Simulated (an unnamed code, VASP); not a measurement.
**TaN: VASP beside the unnamed code**

Contents of INCAR:

```
PREC = Accurate
ENCUT = 600
EDIFF = 1E-6
ISMEAR = 0
SIGMA = 0.1
LREAL = False
LASPH = True
NELM = 80
ALGO = Fast
ISIF = 3
LWAVE = False
LCHARG = False
GGA = PE
IBRION = 2
NSW = 80
EDIFFG = -0.015
KPAR = 4
```

KPOINTS

```
Automatic mesh
0
Gamma
  12 12 6
```

File POSCAR:

```
TaN
1.0
    4.4248888229     -2.5547107530      0.0000000000
   -4.4248888228     -2.5547107530      0.0000000000
    0.0000000000      0.0000000000     -5.7964063884
Ta N
6 6
Direct
    0.3333333333      0.3333333333      0.0000000000
    0.3333333333      0.3333333333      0.5000000000
    0.6666666667      1.0000000000      0.0000000000
    0.6666666667      1.0000000000      0.5000000000
    0.0000000000      0.6666666667      0.0000000000
    0.0000000000      0.6666666667      0.5000000000
    0.0000000000      0.3333333333      0.2500000000
    0.0000000000      0.3333333333      0.7500000000
    0.3333333333      0.0000000000      0.2500000000
    0.3333333333      0.0000000000      0.7500000000
    0.6666666667      0.6666666667      0.2500000000
    0.6666666667      0.6666666667      0.7500000000
```

Input for the unnamed code:

```yaml
crystal:
  lattice:
    - [4.4248888229, -2.554710753, 0.0]
    - [-4.4248888228, -2.554710753, 0.0]
    - [0.0, 0.0, -5.7964063884]
  atoms:
    - { symbol: Ta, position: [0.3333333333, 0.3333333333, 0.0] }
    - { symbol: Ta, position: [0.3333333333, 0.3333333333, 0.5] }
    - { symbol: Ta, position: [0.6666666667, 1.0, 0.0] }
    - { symbol: Ta, position: [0.6666666667, 1.0, 0.5] }
    - { symbol: Ta, position: [0.0, 0.6666666667, 0.0] }
    - { symbol: Ta, position: [0.0, 0.6666666667, 0.5] }
    - { symbol: "N", position: [0.0, 0.3333333333, 0.25] }
    - { symbol: "N", position: [0.0, 0.3333333333, 0.75] }
    - { symbol: "N", position: [0.3333333333, 0.0, 0.25] }
    - { symbol: "N", position: [0.3333333333, 0.0, 0.75] }
    - { symbol: "N", position: [0.6666666667, 0.6666666667, 0.25] }
    - { symbol: "N", position: [0.6666666667, 0.6666666667, 0.75] }
basis:
  ecutwfc: 420
kpoints:
  mp_grid: { grid: [12, 12, 6] }
hamiltonian:
  xc: pbe
scf:
  occupations: { method: gaussian, width: 0.1 }
output:
  forces: true
  stress: true
  eigenvalues: true
relax:
  adjacent_minimum: "off"
  f_tol: 0.015
  max_steps: 60
  cell: { stress_tol: 0.15 }
```

Alike in both runs: task relaxation of cell and atoms; functional PBE; k mesh 12 × 12 × 6; occupations gaussian, width 0.1 eV; no spin polarisation.

|  | VASP | unnamed code |
| --- | --- | --- |
| version | VASP 6.6.1 | unnamed code |
| potentials or method | VASP PAW PBE potentials, release 64 (Ta_pv, N) | scalar-relativistic, plane waves, PAW |
| plane-wave cutoff (eV) | 600 | 420 |
| valence electrons in the cell | 96 | 108 |

```tsv
	VASP	unnamed code	unnamed code less VASP
gap on the k mesh at the Fermi level, each at its own relaxed structure (eV)	none	none	-
relaxed volume (Å³/atom)	10.94	10.92	-0.018
relaxed length of the cell vector where the two differ most in proportion (Å)	5.800	5.796	-0.0033
```

A gap of «none» marks a metal or a gap that the smearing closes. VASP's potentials hold 96 valence electrons a cell and the unnamed code's 108, so a difference there can come from the potentials and not from the codes.

Neither program's run includes spin-orbit coupling.

Cost of the runs:

|  | VASP | unnamed code |
| --- | --- | --- |
| wall time | not given | 99 s |
| run on | 4 cores (one MPI rank each) | 2 threads |
| processor | virtual AMD Turin | Intel Xeon at 2.5 GHz (Skylake/Cascade Lake) |
| launch command | `mpirun -np 4 vasp_std > vasp.out` | `dft run input.yaml --threads 2 --pin off --max-ram 5120MiB --backend cpu --events-out ev --progress --plain --runs-dir out` |

Each time is that of a single run on a host shared with other jobs, which can slow it. The unnamed code's time covers its whole relaxation, of 2 steps. The unnamed code was a development build.
